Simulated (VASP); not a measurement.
# ScAlN2 in VASP: a series of runs

ScAlN2 is run at these levels: PBE; tasks: single point.

Everything below comes from runs of VASP 6.6.1. Logs are shortened: lines on timing, memory, paths and dates and some standing lists are left out, and cuts for length are marked.

### 1 The cell of the first run

It takes space group P4/mmm (No. 123, tetragonal). The conventional cell has a = 2.694 Å, b = 2.694 Å, c = 5.408 Å, α = 90.00°, β = 90.00°, γ = 90.00°. Sc (site symmetry 4/mmm) has 8 N at 2.38 Å and 4 Sc at 2.69 Å and 2 Al at 2.70 Å within 3.1 Å. Within 3.0 Å of Al (site symmetry 4/mmm) lie 8 N at 2.29 Å and 4 Al at 2.69 Å and 2 Sc at 2.70 Å. N (site symmetry 4mm) has 4 Al at 2.29 Å and 4 Sc at 2.38 Å and 6 N at 2.55 to 2.86 Å within 3.0 Å.

### 2 Single point, PBE

INCAR

```
PREC     = Accurate       # precision mode
ENCUT    = 600            # plane-wave cutoff, eV
EDIFF    = 1E-6           # SCF threshold, eV
ISMEAR   = 0              # smearing method
SIGMA    = 0.15           # smearing width, eV
LREAL    = False          # projectors in reciprocal space
LASPH    = True           # aspherical terms in the spheres
NELM     = 120            # most SCF steps
ALGO     = Normal         # electronic algorithm
ISIF     = 2              # what is computed and relaxed
LWAVE    = False          # write WAVECAR
LCHARG   = False          # write CHGCAR
GGA      = PE             # functional
NBANDS   = 20             # bands
GGA_COMPAT= False
```

KPOINTS

```
Automatic mesh
0
Gamma
  5 5 2
```

POSCAR

```
ScAlN2
1.0
    2.6938370351      0.0000000000      0.0000000000
    0.0000000000      2.6938370351      0.0000000000
    0.0000000000      0.0000000000      5.4084131364
Sc Al N
1 1 2
Direct
    0.5000000000      0.5000000000      0.5000000000
    0.5000000000      0.5000000000      0.0000000000
    0.0000000000      0.0000000000      0.2355716104
    0.0000000000      0.0000000000      0.7644283896
```

Potentials or basis: VASP PAW PBE potentials, release 64 (Sc_sv, Al, N).

Command:

```
> cat potpaw_PBE.64/Sc_sv/POTCAR potpaw_PBE.64/Al/POTCAR potpaw_PBE.64/N/POTCAR > POTCAR
> mpirun -np 1 vasp_std > vasp.out
```

OUTCAR:

```text
PREC = Accurate
   ENCUT = 600
   EDIFF = 1E-6
   ISMEAR = 0
   LREAL = False
   LASPH = True
   NELM = 120
   ISIF = 2
   GGA = PE

 ion  position               nearest neighbor table
   1  0.500  0.500  0.500-   3 2.38   4 2.38   3 2.38   4 2.38   3 2.38   4 2.38   3 2.38   4 2.38
                             2 2.70   2 2.70
   2  0.500  0.500  0.000-   3 2.29   4 2.29   3 2.29   4 2.29   3 2.29   4 2.29   3 2.29   4 2.29
                             1 2.70   1 2.70
   3  0.000  0.000  0.236-   2 2.29   2 2.29   2 2.29   2 2.29   1 2.38   1 2.38   1 2.38   1 2.38

   4  0.000  0.000  0.764-   2 2.29   2 2.29   2 2.29   2 2.29   1 2.38   1 2.38   1 2.38   1 2.38

  LATTYP: Found a simple tetragonal cell.
 ALAT       =     2.6938370351
 C/A-ratio  =     2.0076987085

  Lattice vectors:

 A1 = (   2.6938370351,   0.0000000000,   0.0000000000)
 A2 = (   0.0000000000,   2.6938370351,   0.0000000000)
 A3 = (   0.0000000000,   0.0000000000,   5.4084131364)

Analysis of symmetry for initial positions (statically):
=====================================================================
 Subroutine PRICEL returns:
 Original cell was already a primitive cell.

 Routine SETGRP: Setting up the symmetry group for a
 simple tetragonal supercell.

 Subroutine GETGRP returns: Found 16 space group operations
 (whereof 16 operations were pure point group operations)
 out of a pool of 16 trial point group operations.

The static configuration has the point symmetry D_4h.

Analysis of symmetry for dynamics (positions and initial velocities):
=====================================================================
 Subroutine PRICEL returns:
 Original cell was already a primitive cell.

 Routine SETGRP: Setting up the symmetry group for a
 simple tetragonal supercell.

 Subroutine GETGRP returns: Found 16 space group operations
 (whereof 16 operations were pure point group operations)
 out of a pool of 16 trial point group operations.

The dynamic configuration has the point symmetry D_4h.

 Subroutine INISYM returns: Found 16 space group operations
 (whereof 16 operations are pure point group operations),
 and found     1 'primitive' translations

----------------------------------------------------------------------------------------

                                     Primitive cell

  volume of cell :      39.2475

[... 78 lines left out ...]
   NELM   =    120;   NELMIN=  2; NELMDL= -5     # of ELM steps
   EDIFF  = 0.1E-05   stopping-criterion for ELM
   LREAL  =      F    real-space projection
   EDIFFG = 0.1E-04   stopping-criterion for IOM
   NSW    =      0    number of steps for IOM
   IBRION =     -1    ionic relax: 0-MD 1-quasi-New 2-CG
   NFREE  =      0    steps in history (QN), initial steepest desc. (CG)
   ISIF   =      2    stress and relaxation
   ISYM   =      2    0-nonsym 1-usesym 2-fastsym
   POTIM  = 0.5000    time-step for ionic-motion
   TEBEG  =    0.0;   TEEND  =   0.0 temperature during run
   PSTRESS=    0.0 pullay stress
   NELECT =      24.0000    total number of electrons
   NUPDOWN=      -1.0000    fix difference up-down
   EMIN   =  10.00;   EMAX   =-10.00  energy-range for DOS
   EFERMI =   0.00;   METHOD = LEGACY
   ISMEAR =     0;   SIGMA  =   0.15  broadening in eV -4-tet -1-fermi 0-gaus
   EFERMI_NEDOS =   21; number of points for ismear=-14 and -15
   IALGO  =     38    algorithm
   IMIX   =      4    mixing-type and parameters
     AMIX     =   0.40;   BMIX     =  1.00
     AMIX_MAG =   1.60;   BMIX_MAG =  1.00
  volume/ion in A,a.u.               =       9.81        66.21
  Fermi-wavevector in a.u.,A,eV,Ry     =   1.389551  2.625870 26.270827  1.930851
  Thomas-Fermi vector in A             =   2.513571
   LORBIT       =      0    0 simple, 1 ext, 2 COOP (PROOUT), +10 PAW based schemes
   GGA     = PE    functional components
   LHFCALC =     F    Hartree Fock is set to
   AEXX    =    0.0000 exact exchange contribution
   IVDW    =     0    specifies the selected vdW correction
   LEPSILON=     F    determine dielectric tensor
   LRPA    =     F    only Hartree local field effects (RPA)
 non-spin polarized calculation
 Gauss-broadening in eV      SIGMA  =   0.15
  energy-cutoff  :      600.00
  volume of cell :       39.25
 maximum number of plane-waves:      1324
 NGX is ok and might be reduce to    24
   NGX = 11   NGY = 11   NGZ = 21

 number of electron      24.0000003 magnetization

 Free energy of the ion-electron system (eV)
  ---------------------------------------------------
  ext. energy  EPLUGINS =         0.00000000
  ---------------------------------------------------
  free energy    TOTEN  =       -27.66939879 eV

  energy without entropy =      -27.65858305  energy(sigma->0) =      -27.66399092

 E-fermi :   8.6580     XC(G=0): -12.2317

 val. band max:        8.3939215107   @ k =   0.4000   0.0000   0.0000
 cond. band min:       8.6888189704   @ k =   0.2000   0.0000   0.0000
 fundamental gap:      0.2948974597
 Fermi energy:         8.6579762145

 k-point     1 :       0.0000    0.0000    0.0000
  band No.  band energies     occupation
      1     -40.7172      2.00000
      2     -19.5232      2.00000
      3     -18.7539      2.00000
      4     -18.7539      2.00000
      5      -8.0108      2.00000
      6      -5.5050      2.00000
[... 265 lines left out ...]
     19      15.9533      0.00000
     20      16.7069      0.00000

------------------------ aborting loop because EDIFF is reached ----------------------------------------

  FORCE on cell =-STRESS in cart. coord.  units (eV):
  Direction    XX          YY          ZZ          XY          YZ          ZX
  --------------------------------------------------------------------------------------
  -------------------------------------------------------------------------------------
  Total       -0.0031404     -0.0031404     -0.0829031      0.0000000      0.0000000     -0.0000000
  in kB       -0.1281990     -0.1281990     -3.3842988      0.0000000      0.0000000     -0.0000000
  external PRESSURE =      -1.2135656 kB  Pullay stress =       0.0000000 kB

 VOLUME and BASIS-vectors are now :
 -----------------------------------------------------------------------------
  energy-cutoff  :      600.00
  volume of cell :       39.25
      direct lattice vectors                 reciprocal lattice vectors
     2.693837035  0.000000000  0.000000000     0.371217704  0.000000000  0.000000000
     0.000000000  2.693837035  0.000000000     0.000000000  0.371217704  0.000000000
     0.000000000  0.000000000  5.408413136     0.000000000  0.000000000  0.184897118

 POSITION                                       TOTAL-FORCE (eV/Angst)
 -----------------------------------------------------------------------------------
      1.34692      1.34692      2.70421         0.000000      0.000000     -0.000000
      1.34692      1.34692      0.00000         0.000000      0.000000     -0.000000
      0.00000      0.00000      1.27407         0.000000      0.000000     -0.067497
      0.00000      0.00000      4.13434        -0.000000      0.000000      0.067497
 -----------------------------------------------------------------------------------
    total drift:                                0.000000      0.000000     -0.000000

  FREE ENERGIE OF THE ION-ELECTRON SYSTEM (eV)
  ---------------------------------------------------
  free  energy   TOTEN  =       -27.6693987857 eV

  energy  without entropy=      -27.6585830532  energy(sigma->0) =      -27.66399092
```

It took 19 s on 1 thread of Intel Xeon 8259CL, shared host; peak memory 0.17 GiB.

Results:

* Free energy: -27.6694 eV
* Pressure: -0.1 GPa
* Largest force: 0.067 eV/Å
* Band gap on the k mesh: zero (band 12 reaches 8.78 eV, above the bottom of band 13 at 8.01 eV)

Forces on the atoms (eV/Å):
```
Sc   0.000  0.000  0.000
Al   0.000  0.000  0.000
N    0.000  0.000 -0.067
N    0.000  0.000  0.067
```

Stress tensor (GPa, compression positive):
```
-0.01  0.00  0.00
 0.00 -0.01  0.00
 0.00  0.00 -0.34
```

Caveat: the k points lie up to 0.58 Å⁻¹ apart.

### 3 Single point, PBE

This run uses another cell than the first one, of 12.97 Å³/atom, 1.322 times its volume.

INCAR

```
PREC = Accurate
ENCUT = 600
EDIFF = 1E-6
ISMEAR = 0
SIGMA = 0.15
LREAL = False
LASPH = True
NELM = 120
ALGO = Normal
ISIF = 2
LWAVE = False
LCHARG = False
GGA = PE
NBANDS = 20
GGA_COMPAT = False
```

KPOINTS

```
regular mesh
0
Gamma
  4 4 3
```

POSCAR

```
ScAlN2
1.0
    2.9677786548      0.0000000000      0.0000000000
    0.0000000000      2.9677786548      0.0000000000
    0.0000000000      0.0000000000      5.8898511232
Sc Al N
1 1 2
Direct
    0.0000000000      0.0000000000      0.0000000000
    0.5000000000      0.5000000000      0.5000000000
    0.5000000000      0.5000000000      0.1976828568
    0.5000000000      0.5000000000      0.8023171432
```

Potentials or basis: VASP PAW PBE potentials, release 64 (Sc_sv, Al, N).

Command:

```
> cat potpaw_PBE.64/Sc_sv/POTCAR potpaw_PBE.64/Al/POTCAR potpaw_PBE.64/N/POTCAR > POTCAR
> mpirun -np 1 vasp_std > vasp.out
```

Run time: 24 s. Hardware: 1 thread of Intel Xeon 8259CL, shared host; peak memory 0.17 GiB.

Results (log left out):

```yaml
Free_energy: -28.2623 eV
Pressure: 0.4 GPa
Largest_force: 0.031 eV/Å
Band_gap_on_the_k_mesh: zero (band 12 reaches 5.60 eV, above the bottom of band 13 at 4.67 eV)
```

Forces in eV/Å, atoms in the order of the input:
```
Sc   0.000  0.000  0.000
Al   0.000  0.000  0.000
N    0.000  0.000  0.031
N    0.000  0.000 -0.031
```

Stress tensor (GPa, compression positive):
```
0.39 0.00 0.00
0.00 0.39 0.00
0.00 0.00 0.28
```

Levels at points of the mesh, in eV from the Fermi level:
```
           k point  band 10  band 11  band 12  band 13  band 14  band 15
(0.00, 0.00, 0.00)    -0.74    -0.74    -0.57    -0.57     0.42     2.92
(0.50, 0.00, 0.00)    -1.50    -1.05    -0.68     0.42     2.35     3.00
(0.50, 0.50, 0.00)    -3.54    -3.54    -0.11     1.77     2.68     2.68
```

Caveat: the k points lie up to 0.53 Å⁻¹ apart.

### 4 Single point, PBE

This run uses another cell than the first one, of 10.19 Å³/atom, 1.039 times its volume.

INCAR

```
SYSTEM = ScAlN2
ALGO = Normal
EDIFF = 1E-6
ENCUT = 600
GGA = PE
GGA_COMPAT = .False.
ISIF = 2
ISMEAR = 0
LASPH = .True.
LCHARG = .False.
LREAL = .False.
LWAVE = .False.
NBANDS = 20
NELM = 120
PREC = Accurate
SIGMA = 0.15
```

KPOINTS

```
k-points
0
Gamma
  4 4 3
  0 0 0
```

POSCAR

```
ScAlN2
1.0
    2.1619991701     -2.1696419415      0.0969605078
    2.1619991701      2.1696419415      0.0969605078
   -0.1987154435      0.0000000000      4.3375850291
Sc Al N
1 1 2
Direct
    0.0000000000      0.0000000000      0.0000000000
    0.5000000000      0.5000000000      0.5000000000
    0.0000000000      0.0000000000      0.5000000000
    0.5000000000      0.5000000000      0.0000000000
```

Command:

```
> cat potpaw_PBE.64/Sc_sv/POTCAR potpaw_PBE.64/Al/POTCAR potpaw_PBE.64/N/POTCAR > POTCAR
> mpirun -np 1 vasp_std > vasp.out
```

It took 23 s on 1 thread of Intel Xeon 8259CL, shared host; peak memory 0.16 GiB.

Results (log left out):

```
Free energy            : -32.1037 eV
Pressure               : 0.4 GPa
Band gap on the k mesh : 0.67 eV, direct
```

Stress tensor (GPa, compression positive):
```
0.77 0.00 0.21
0.00 0.13 0.00
0.21 0.00 0.37
```

Levels at points of the mesh, in eV from the valence-band top:
```tsv
k point	band 10	band 11	band 12	band 13	band 14	band 15
(0.00, 0.00, 0.00)	-0.05	-0.01	0.00	0.67	2.18	3.80
(0.50, 0.00, 0.00)	-2.85	-1.66	-1.24	4.34	4.60	5.14
(0.50, 0.50, 0.00)	-1.26	-1.24	-0.77	1.19	1.20	1.98
```

Caveat: the k points lie up to 0.51 Å⁻¹ apart.

### 5 Single point, PBE

This run uses another cell than the first one, of 9.99 Å³/atom, 1.019 times its volume.

INCAR

```
SYSTEM = ScAlN2
PREC = Accurate
ENCUT = 600
EDIFF = 1E-6
ISMEAR = 0
SIGMA = 0.15
LREAL = .False.
LASPH = .True.
NELM = 120
ALGO = Normal
ISIF = 2
LWAVE = .False.
LCHARG = .False.
GGA = PE
NBANDS = 20
GGA_COMPAT = .False.
```

KPOINTS

```
regular mesh
0
Gamma
  4 4 4
  0 0 0
```

POSCAR

```
ScAlN2
1.0
    3.8264191110      0.0000000000      0.0000000000
    0.0000000000      3.8264191110      0.0000000000
    0.0000000000      0.0000000000      2.7304781262
Sc Al N
1 1 2
Direct
    0.0000000000      0.0000000000      0.0000000000
    0.5000000000      0.5000000000      0.0000000000
    0.0000000000      0.5000000000      0.5000000000
    0.5000000000      0.0000000000      0.5000000000
```

Command:

```
> cat potpaw_PBE.64/Sc_sv/POTCAR potpaw_PBE.64/Al/POTCAR potpaw_PBE.64/N/POTCAR > POTCAR
> mpirun -np 1 vasp_std > vasp.out
```

Wall time 27 s (1 thread of Intel Xeon 8259CL, shared host); peak memory 0.17 GiB.

Results (log left out):

```yaml
Free_energy: -28.0165 eV
Pressure: 0.3 GPa
Band_gap_on_the_k_mesh: zero (band 12 reaches 8.78 eV, above the bottom of band 13 at 7.71 eV)
```

Stress tensor (GPa, compression positive):
```
0.42 0.00 0.00
0.00 0.42 0.00
0.00 0.00 0.00
```

Levels at points of the mesh, in eV from the Fermi level:
```
           k point  band 8  band 9  band 10  band 11  band 12  band 13  band 14  band 15  band 16  band 17
(0.00, 0.00, 0.00)   -4.81   -1.46    -0.64    -0.30    -0.30     0.68     1.53     1.58     4.24     4.24
(0.50, 0.00, 0.00)   -4.67   -3.54    -2.05    -0.97     0.04     0.75     3.79     4.26     4.32     4.64
(0.50, 0.50, 0.00)   -5.62   -1.23    -0.87    -0.87    -0.04     1.53     3.71     5.88     5.88     6.14
(0.00, 0.00, 0.50)   -4.78   -4.78    -4.74    -0.54    -0.54     2.57     3.00     4.43     4.43     5.84
(0.50, 0.00, 0.50)   -5.53   -3.67    -3.25    -2.34    -1.34     0.89     2.95     3.36     3.56     6.24
(0.50, 0.50, 0.50)   -4.69   -4.69    -3.25    -2.41     0.79     0.81     3.50     3.53     3.61     3.61
```

Caveat: the k points lie up to 0.58 Å⁻¹ apart.

### 6 Single point, PBE

This run uses another cell than the first one, of 10.88 Å³/atom, 1.109 times its volume.

INCAR

```
SYSTEM = ScAlN2
ALGO = Normal ; EDIFF = 1E-6
ENCUT = 600 ; GGA = PE
GGA_COMPAT = .FALSE. ; ISIF = 2
ISMEAR = 0 ; LASPH = .TRUE.
LCHARG = .FALSE. ; LREAL = .FALSE.
LWAVE = .FALSE. ; NBANDS = 20
NELM = 120 ; PREC = Accurate
SIGMA = 0.15
```

KPOINTS

```
k-points
0
G
  4 4 4
  0 0 0
```

POSCAR

```
ScAlN2
1.0
    3.7787476388      0.0000000000      0.0000000000
    0.0000000000      3.7787476388      0.0000000000
    0.0000000000      0.0000000000      3.0478794897
Sc Al N
1 1 2
Direct
    0.5000000000      0.5000000000      0.5000000000
    0.0000000000      0.0000000000      0.0000000000
    0.0000000000      0.5000000000      0.0000000000
    0.5000000000      0.0000000000      0.0000000000
```

Potentials or basis: VASP PAW PBE potentials, release 64 (Sc_sv, Al, N).

Command:

```
> cat potpaw_PBE.64/Sc_sv/POTCAR potpaw_PBE.64/Al/POTCAR potpaw_PBE.64/N/POTCAR > POTCAR
> mpirun -np 1 vasp_std > vasp.out
```

Run time: 31 s. Hardware: 1 thread of Intel Xeon 8259CL, shared host; peak memory 0.16 GiB.

The run converged. Its results:

- Free energy: -30.5917 eV
- Pressure: 0.2 GPa
- Band gap on the k mesh: zero (band 12 reaches 7.11 eV, above the bottom of band 13 at 6.53 eV)

Stress tensor (GPa, compression positive):
```
0.10 0.00 0.00
0.00 0.10 0.00
0.00 0.00 0.31
```

Levels at points of the mesh, in eV from the Fermi level:
```tsv
k point	band 8	band 9	band 10	band 11	band 12	band 13	band 14	band 15	band 16	band 17
(0.00, 0.00, 0.00)	-4.95	-1.47	-1.07	-0.08	-0.08	0.37	2.30	2.51	3.29	3.29
(0.50, 0.00, 0.00)	-4.47	-3.09	-1.94	-1.71	-0.52	1.74	2.80	3.40	3.40	3.77
(0.50, 0.50, 0.00)	-5.65	-1.55	-1.55	-0.80	-0.19	2.56	2.86	5.40	5.49	5.49
(0.00, 0.00, 0.50)	-5.13	-5.13	-3.28	-0.80	-0.80	2.98	4.32	5.26	5.84	6.18
(0.50, 0.00, 0.50)	-4.41	-3.75	-3.45	-3.37	-1.50	1.83	2.68	3.56	3.73	4.89
(0.50, 0.50, 0.50)	-4.02	-3.29	-3.29	-2.00	-0.58	1.22	3.40	3.57	3.57	4.08
```

Caveat: the k points lie up to 0.52 Å⁻¹ apart.

### 7 Overview

```csv
cell,k mesh,gap on the mesh (eV),pressure (GPa),largest force (eV/Å)
"a = 2.694, b = 2.694, c = 5.408 Å, 4 atoms",5 × 5 × 2,none,-0.1,0.07
"a = 2.968, b = 2.968, c = 5.890 Å, 4 atoms",4 × 4 × 3,none,0.4,0.03
"a = 3.064, b = 3.064, c = 4.342 Å, angles 90.0, 90.0, 90.1°, 4 atoms",4 × 4 × 3,0.67,0.4,-
"a = 3.826, b = 3.826, c = 2.730 Å, 4 atoms",4 × 4 × 4,none,0.3,-
"a = 3.779, b = 3.779, c = 3.048 Å, 4 atoms",4 × 4 × 4,none,0.2,-
```

Alike in all rows: task single point; level PBE; potentials or basis VASP PAW PBE potentials, release 64 (Sc_sv, Al, N); no spin polarisation; cutoff (eV) 600; smearing gaussian 0.15 eV.

Caveats: all runs use coarse meshes.

Total energies depend on the potentials used, so only differences within one code and one set of settings carry meaning.
